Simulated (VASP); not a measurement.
A run of VASP 6.6.1:

Contents of POSCAR:

```
In2BiSb
1.0
    2.3886865966      1.3791088496      7.7942112368
   -2.3886865966      1.3791088496      7.7942112368
    0.0000000000     -2.7582176992      7.7942112368
Sb Bi In
1 1 2
Direct
   -0.0002270398     -0.0002270398     -0.0002270398
    0.5001654260      0.5001654260      0.5001654260
    0.6268844311      0.6268844311      0.6268844311
    0.1231771828      0.1231771828      0.1231771828
```

INCAR.step1

```
SYSTEM = In2BiSb
PREC     = Accurate       ! precision mode
ENCUT    = 520            ! plane-wave cutoff, eV
ISMEAR   = -1             ! smearing method
SIGMA    = 0.02           ! smearing width, eV
LREAL    = .FALSE.        ! projectors in reciprocal space
LASPH    = .TRUE.         ! aspherical terms in the spheres
NELM     = 100            ! most SCF steps
NBANDS   = 31             ! bands
GGA      = PE             ! functional
ALGO     = Normal         ! electronic algorithm
EDIFF    = 1E-4           ! SCF threshold, eV
LWAVE    = .TRUE.         ! write WAVECAR
LCHARG   = .FALSE.        ! write CHGCAR
```

File INCAR.step2:

```
SYSTEM = In2BiSb
PREC     = Accurate       ! precision mode
ENCUT    = 520            ! plane-wave cutoff, eV
EDIFF    = 1E-6           ! SCF threshold, eV
ISMEAR   = -1             ! smearing method
SIGMA    = 0.02           ! smearing width, eV
LREAL    = .FALSE.        ! projectors in reciprocal space
LASPH    = .TRUE.         ! aspherical terms in the spheres
NELM     = 100            ! most SCF steps
ALGO     = Normal         ! electronic algorithm
ISIF     = 2              ! what is computed and relaxed
LWAVE    = .FALSE.        ! write WAVECAR
LCHARG   = .TRUE.         ! write CHGCAR
METAGGA  = R2SCAN         ! meta-GGA
LMIXTAU  = .TRUE.       
LELF     = .TRUE.         ! ELF
LVHAR    = .TRUE.       
NBANDS   = 31             ! bands
ISTART   = 1
```

The input KPOINTS:

```
regular mesh
0
G
  6 6 6
  0 0 0
```

Potentials or basis: VASP PAW PBE potentials, release 64 (Sb, Bi_d, In_d).

Command:

```sh
$ cat potpaw_PBE.64/Sb/POTCAR potpaw_PBE.64/Bi_d/POTCAR potpaw_PBE.64/In_d/POTCAR > POTCAR
$ cp INCAR.step1 INCAR
$ mpirun -np 1 vasp_std > vasp.out
$ cp INCAR.step2 INCAR
$ mpirun -np 1 vasp_std > vasp.out
```

Hardware: 1 thread of Intel(R) Xeon(R) 6975P-C (Granite Rapids) (shared host).

**Question.** Estimate the wall time of this run.

**Answer.** Run time: 16 min on 1 thread of Intel(R) Xeon(R) 6975P-C (Granite Rapids) (shared host), peak memory 0.71 GiB. Counts: k points 32.
